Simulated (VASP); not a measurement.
# KCd2P2 (P1) in VASP: single point with PBE

Aim: the single point of KCd2P2 with PBE.

Everything below comes from runs of VASP 6.6.1. Logs are shortened: lines on timing, memory, paths and dates and some standing lists are left out, and cuts for length are marked.

**1. The cell of the first run**

The typed cell holds 10 atoms: a = 4.365 Å, b = 7.567 Å, c = 7.980 Å, α = 89.66°, β = 90.09°, γ = 90.05°.

**2. Single point, PBE**

The input, INCAR:

```
PREC = Accurate
ENCUT = 520
EDIFF = 1E-6
ISMEAR = 0
SIGMA = 0.2
LREAL = F
LASPH = T
NELM = 100
ALGO = Normal
ISIF = 2
LWAVE = F
LCHARG = F
GGA = PE
NBANDS = 54
```

The input, KPOINTS:

```
regular mesh
0
Gamma
  6 4 4
```

The input, POSCAR:

```
KCd2P2
1.0
    2.1841258666     -3.7789966516      0.0032770200
   -6.5547230217     -3.7807815848     -0.0223395881
   -0.0235793416     -0.0055427877     -7.9799371763
K Cd P
2 4 4
Direct
    0.0000936426      0.0000002474     -0.0000034664
    0.5000445996      0.4999885602      0.0000005694
    0.4997750995      0.8337136230      0.3700366191
    0.0002017609      0.3336963926      0.3701183099
   -0.0001217070      0.6662971376      0.6298678979
    0.5000478827      0.1662945974      0.6299914718
    0.5003133695      0.8327031437      0.7170151054
    0.0004455132      0.3327335381      0.7170570234
   -0.0005665593      0.6672808453      0.2829215729
    0.4997663983      0.1672919147      0.2829948966
```

Potentials or basis: VASP PAW PBE potentials, release 64 (K_sv, Cd, P).

On the command line:

```sh
> cat potpaw_PBE.64/K_sv/POTCAR potpaw_PBE.64/Cd/POTCAR potpaw_PBE.64/P/POTCAR > POTCAR
> mpirun -np 1 vasp_std > vasp.out
```

OUTCAR:

```text
PREC = Accurate
   ENCUT = 520
   EDIFF = 1E-6
   ISMEAR = 0
   LREAL = F
   LASPH = T
   NELM = 100
   ISIF = 2
   GGA = PE

 ion  position               nearest neighbor table
   1  0.000  0.000  1.000-   9 3.37   8 3.37
   2  0.500  0.500  0.000-  10 3.37   7 3.37
   3  0.500  0.834  0.370-  10 2.61   9 2.62   9 2.62   7 2.77   5 3.26   5 3.26   6 3.27
   4  0.000  0.334  0.370-   9 2.61  10 2.62  10 2.62   8 2.77   6 3.26   6 3.26   5 3.27
   5  1.000  0.666  0.630-   8 2.61   7 2.62   7 2.62   9 2.77   3 3.26   3 3.26   4 3.27
   6  0.500  0.166  0.630-   7 2.61   8 2.62   8 2.62  10 2.77   4 3.26   4 3.26   3 3.27
   7  0.500  0.833  0.717-   6 2.61   5 2.62   5 2.62   3 2.77   2 3.37
   8  0.000  0.333  0.717-   5 2.61   6 2.62   6 2.62   4 2.77   1 3.37
   9  0.999  0.667  0.283-   4 2.61   3 2.62   3 2.62   5 2.77   1 3.37
  10  0.500  0.167  0.283-   3 2.61   4 2.62   4 2.62   6 2.77   2 3.37

  LATTYP: Found a triclinic cell.
 ALAT       =     7.9799739376
 B/A-ratio  =     0.9482463374
 C/A-ratio  =     0.5469656620
 COS(alpha) =     0.0008735688
 COS(beta)  =     0.0016280001
 COS(gamma) =     0.0058588170

  Lattice vectors:

 A1 = (  -0.0235793416,  -0.0055427877,  -7.9799371763)
 A2 = (  -6.5547230217,  -3.7807815848,  -0.0223395881)
 A3 = (  -2.1841258666,   3.7789966516,  -0.0032770200)

Analysis of symmetry for initial positions (statically):
=====================================================================
 Subroutine PRICEL returns:
 Original cell was already a primitive cell.

 Routine SETGRP: Setting up the symmetry group for a
 triclinic supercell.

 Subroutine GETGRP returns: Found  1 space group operations
 (whereof  1 operations were pure point group operations)
 out of a pool of  2 trial point group operations.

The static configuration has the point symmetry C_1 .

Analysis of symmetry for dynamics (positions and initial velocities):
=====================================================================
 Subroutine PRICEL returns:
 Original cell was already a primitive cell.

 Routine SETGRP: Setting up the symmetry group for a
 triclinic supercell.

 Subroutine GETGRP returns: Found  1 space group operations
 (whereof  1 operations were pure point group operations)
 out of a pool of  2 trial point group operations.

The dynamic configuration has the point symmetry C_1 .

 Subroutine INISYM returns: Found  1 space group operations
 (whereof  1 operations are pure point group operations),
 and found     1 'primitive' translations

----------------------------------------------------------------------------------------

                                     Primitive cell

  volume of cell :     263.5588

  direct lattice vectors                    reciprocal lattice vectors
     2.184125867 -3.778996652  0.003277020     0.114472671 -0.198459540 -0.000200399
    -6.554723022 -3.780781585 -0.022339588    -0.114419166 -0.066129882  0.000384022
    -0.023579342 -0.005542788 -7.979937176     0.000367322  0.000103630 -0.125315427

  length of vectors
     4.364771727  7.566981059  7.979973938     0.229107445  0.132155417  0.125316008

  position of ions in fractional coordinates (direct lattice)
     0.000093643  0.000000247  0.999996534
     0.500044600  0.499988560  0.000000569
     0.499775099  0.833713623  0.370036619
     0.000201761  0.333696393  0.370118310
     0.999878293  0.666297138  0.629867898
     0.500047883  0.166294597  0.629991472
     0.500313369  0.832703144  0.717015105
     0.000445513  0.332733538  0.717057023
     0.999433441  0.667280845  0.282921573
     0.499766398  0.167291915  0.282994897

  ion indices of the primitive-cell ions
   primitive index   ion index
                 1           1
                 2           2
                 3           3
                 4           4
                 5           5
                 6           6
                 7           7
                 8           8
                 9           9
                10          10

----------------------------------------------------------------------------------------

 KPOINTS: regular mesh

Automatic generation of k-mesh.
 Grid dimensions read from file:
 generate k-points for:    6    4    4

 Generating k-lattice:

  Cartesian coordinates                     Fractional coordinates (reciprocal lattice)
     0.019078778 -0.033076590 -0.000033400     0.166666667 -0.000000000 -0.000000000
    -0.028604791 -0.016532470  0.000096006     0.000000000  0.250000000  0.000000000
     0.000091830  0.000025907 -0.031328857     0.000000000  0.000000000  0.250000000

  Length of vectors
     0.038184574  0.033038854  0.031329002

  Shift w.r.t. Gamma in fractional coordinates (k-lattice)
     0.000000000  0.000000000  0.000000000

 Subroutine IBZKPT returns following result:
 ===========================================

 Found     52 irreducible k-points:

 Following reciprocal coordinates:
            Coordinates               Weight
  0.000000  0.000000  0.000000      1.000000
  0.166667  0.000000  0.000000      2.000000
  0.333333  0.000000  0.000000      2.000000
  0.500000 -0.000000  0.000000      1.000000
  0.000000  0.250000  0.000000      2.000000
  0.166667  0.250000  0.000000      2.000000
[... 16 lines left out ...]
  0.333333  0.250000  0.250000      2.000000
  0.500000  0.250000  0.250000      2.000000
 [... further k-points ...]
   k-points           NKPTS =     52   k-points in BZ     NKDIM =     52   number of bands    NBANDS=     54
   number of dos      NEDOS =    301   number of ions     NIONS =     10
   total plane-waves  NPLWV = 107520
   dimension x,y,z NGX =    32 NGY =   56 NGZ =   60
   dimension x,y,z NGXF=    64 NGYF=  112 NGZF=  120
   ions per type =               2   4   4
   NGX,Y,Z   is equivalent  to a cutoff of  12.19, 12.30, 12.50 a.u.
   NGXF,Y,Z  is equivalent  to a cutoff of  24.38, 24.61, 25.00 a.u.
 SYSTEM =  unknown system
   PREC   = accura    normal or accurate (medium, high low for compatibility)
   ISTART =      0    job   : 0-new  1-cont  2-samecut
   ICHARG =      2    charge: 1-file 2-atom 10-const
   ISPIN  =      1    spin polarized calculation?
   LNONCOLLINEAR =      F non collinear calculations
   LSORBIT =      F    spin-orbit coupling
   LASPH  =      T    aspherical Exc in radial PAW
   ENCUT  =  520.0 eV  38.22 Ry    6.18 a.u.   8.12 14.07 14.84*2*pi/ulx,y,z
   NELM   =    100;   NELMIN=  2; NELMDL= -5     # of ELM steps
   EDIFF  = 0.1E-05   stopping-criterion for ELM
   LREAL  =      F    real-space projection
   EDIFFG = 0.1E-04   stopping-criterion for IOM
   NSW    =      0    number of steps for IOM
   IBRION =     -1    ionic relax: 0-MD 1-quasi-New 2-CG
   NFREE  =      0    steps in history (QN), initial steepest desc. (CG)
   ISIF   =      2    stress and relaxation
   ISYM   =      2    0-nonsym 1-usesym 2-fastsym
   POTIM  = 0.5000    time-step for ionic-motion
   TEBEG  =    0.0;   TEEND  =   0.0 temperature during run
   PSTRESS=    0.0 pullay stress
   NELECT =      86.0000    total number of electrons
   NUPDOWN=      -1.0000    fix difference up-down
   EMIN   =  10.00;   EMAX   =-10.00  energy-range for DOS
   EFERMI =   0.00;   METHOD = LEGACY
   ISMEAR =     0;   SIGMA  =   0.20  broadening in eV -4-tet -1-fermi 0-gaus
   EFERMI_NEDOS =   21; number of points for ismear=-14 and -15
   IALGO  =     38    algorithm
   IMIX   =      4    mixing-type and parameters
     AMIX     =   0.40;   BMIX     =  1.00
     AMIX_MAG =   1.60;   BMIX_MAG =  1.00
  volume/ion in A,a.u.               =      26.36       177.86
  Fermi-wavevector in a.u.,A,eV,Ry     =   1.127064  2.129842 17.283110  1.270273
  Thomas-Fermi vector in A             =   2.263748
   LORBIT       =      0    0 simple, 1 ext, 2 COOP (PROOUT), +10 PAW based schemes
   GGA     = PE    functional components
   LHFCALC =     F    Hartree Fock is set to
   AEXX    =    0.0000 exact exchange contribution
   IVDW    =     0    specifies the selected vdW correction
   LEPSILON=     F    determine dielectric tensor
   LRPA    =     F    only Hartree local field effects (RPA)
 non-spin polarized calculation
 Gauss-broadening in eV      SIGMA  =   0.20
  energy-cutoff  :      520.00
  volume of cell :      263.56
 maximum number of plane-waves:      7124
   NGX = 17   NGY = 29   NGZ = 29

 number of electron      85.9999980 magnetization

 Free energy of the ion-electron system (eV)
  ---------------------------------------------------
  ext. energy  EPLUGINS =         0.00000000
  ---------------------------------------------------
  free energy    TOTEN  =       -28.40147051 eV

  energy without entropy =      -28.27723223  energy(sigma->0) =      -28.33935137

 E-fermi :   1.5556     XC(G=0):  -8.9510

 val. band max:        1.5283183896   @ k =  -0.1667  -0.2500   0.2500
 cond. band min:       1.5584935697   @ k =   0.0000   0.0000   0.5000
 fundamental gap:      0.0301751801
 Fermi energy:         1.5556072312

 k-point     1 :       0.0000    0.0000    0.0000
  band No.  band energies     occupation
      1     -28.2278      2.00000
      2     -28.2201      2.00000
      3     -11.8426      2.00000
      4     -11.7798      2.00000
      5     -11.7305      2.00000
      6     -11.7250      2.00000
[... 46 lines left out ...]
     53       6.9602      0.00000
     54       7.0455      0.00000

 k-point     2 :       0.1667    0.0000    0.0000
  band No.  band energies     occupation
      1     -28.2263      2.00000
      2     -28.2196      2.00000
      3     -11.8295      2.00000
      4     -11.7695      2.00000
      5     -11.7534      2.00000
      6     -11.7293      2.00000
[... 46 lines left out ...]
     53       6.8644      0.00000
     54       6.9108      0.00000
[... 1195 lines left out ...]
     53       6.7470      0.00000
     54       7.3619      0.00000

 k-point    24 :       0.5000    0.2500    0.2500
  band No.  band energies     occupation
      1     -28.2203      2.00000
      2     -28.2198      2.00000
      3     -11.8314      2.00000
      4     -11.8311      2.00000
      5     -11.7419      2.00000
      6     -11.7413      2.00000
[... 46 lines left out ...]
     53       7.2531      0.00000
     54       7.2603      0.00000

 [... further k-points ...]
[... 5 lines left out ...]
  --------------------------------------------------------------------------------------
  -------------------------------------------------------------------------------------
  Total        0.3470750      0.3164992      0.3108507      0.0971878     -0.0084646     -0.0989903
  in kB        2.1098739      1.9240031      1.8896655      0.5908061     -0.0514563     -0.6017636
  external PRESSURE =       1.9745142 kB  Pullay stress =       0.0000000 kB

 VOLUME and BASIS-vectors are now :
 -----------------------------------------------------------------------------
  energy-cutoff  :      520.00
  volume of cell :      263.56
      direct lattice vectors                 reciprocal lattice vectors
     2.184125867 -3.778996652  0.003277020     0.114472671 -0.198459540 -0.000200399
    -6.554723022 -3.780781585 -0.022339588    -0.114419166 -0.066129882  0.000384022
    -0.023579342 -0.005542788 -7.979937176     0.000367322  0.000103630 -0.125315427

 POSITION                                       TOTAL-FORCE (eV/Angst)
 -----------------------------------------------------------------------------------
     -0.02338     -0.00590     -7.97991        -0.000234      0.000337     -0.000070
     -2.18513     -3.78001     -0.00954        -0.000236      0.000236      0.000041
     -4.38192     -5.04279     -2.96986         0.006601      0.001348      0.005399
     -2.19557     -1.26445     -2.96097         0.005204      0.002667      0.006300
     -2.19839     -6.30115     -5.03791        -0.005929     -0.002529     -0.006266
     -0.01270     -2.52189     -5.02937        -0.005543     -0.002511     -0.004936
     -4.38230     -5.04293     -5.73870        -0.002257     -0.001163     -0.029094
     -2.19691     -1.26365     -5.72950        -0.002152     -0.000953     -0.029247
     -2.19762     -6.30127     -2.26933         0.002741      0.000954      0.028607
     -0.01167     -2.52268     -2.26038         0.001803      0.001614      0.029267
 -----------------------------------------------------------------------------------
    total drift:                               -0.000019      0.000038     -0.000027

  FREE ENERGIE OF THE ION-ELECTRON SYSTEM (eV)
  ---------------------------------------------------
  free  energy   TOTEN  =       -28.4014705056 eV

  energy  without entropy=      -28.2772322269  energy(sigma->0) =      -28.33935137
```

Run time: 15 min. Hardware: 1 thread of Intel Xeon 8259CL, shared host; peak memory 0.7 GiB.

Results:

| Property | Result |
| --- | --- |
| Free energy | -28.4015 eV |
| Pressure | 0.2 GPa |
| Largest force | 0.029 eV/Å |
| Band gap on the k mesh | zero (bands 43 and 44 overlap by 1.09 eV) |

Forces on the atoms (eV/Å):
```
K    0.000  0.000  0.000
K    0.000  0.000  0.000
Cd   0.007  0.001  0.005
Cd   0.005  0.003  0.006
Cd  -0.006 -0.003 -0.006
Cd  -0.006 -0.003 -0.005
P   -0.002 -0.001 -0.029
P   -0.002 -0.001 -0.029
P    0.003  0.001  0.029
P    0.002  0.002  0.029
```

Levels at points of the mesh, in eV from the Fermi level:
| k point | band 40 | band 41 | band 42 | band 43 | band 44 | band 45 | band 46 | band 47 |
| --- | --- | --- | --- | --- | --- | --- | --- | --- |
| (0.00, 0.00, 0.00) | -0.09 | -0.08 | 0.40 | 0.65 | 0.66 | 1.54 | 1.71 | 2.52 |
| (0.50, 0.00, 0.00) | -1.45 | -0.99 | -0.99 | -0.37 | -0.36 | 4.05 | 4.06 | 4.38 |
| (0.00, 0.50, 0.00) | -0.77 | 0.09 | 0.09 | 0.09 | 0.09 | 2.92 | 2.92 | 3.03 |
| (0.50, 0.50, 0.00) | -1.33 | -0.59 | -0.59 | -0.35 | -0.34 | 2.50 | 2.51 | 3.47 |
| (0.00, 0.00, 0.50) | -0.22 | 0.00 | 0.01 | 0.51 | 0.52 | 1.76 | 2.35 | 2.80 |
| (0.50, 0.00, 0.50) | -1.19 | -1.11 | -1.11 | -0.31 | -0.31 | 3.43 | 3.43 | 3.71 |
| (0.00, 0.50, 0.50) | -0.78 | -0.22 | -0.22 | 0.10 | 0.10 | 3.06 | 3.06 | 3.35 |
| (0.50, 0.50, 0.50) | -1.38 | -0.28 | -0.28 | -0.21 | -0.20 | 2.79 | 2.80 | 3.14 |

The gap in the log of VASP goes by the Fermi energy; the results here count the filled bands.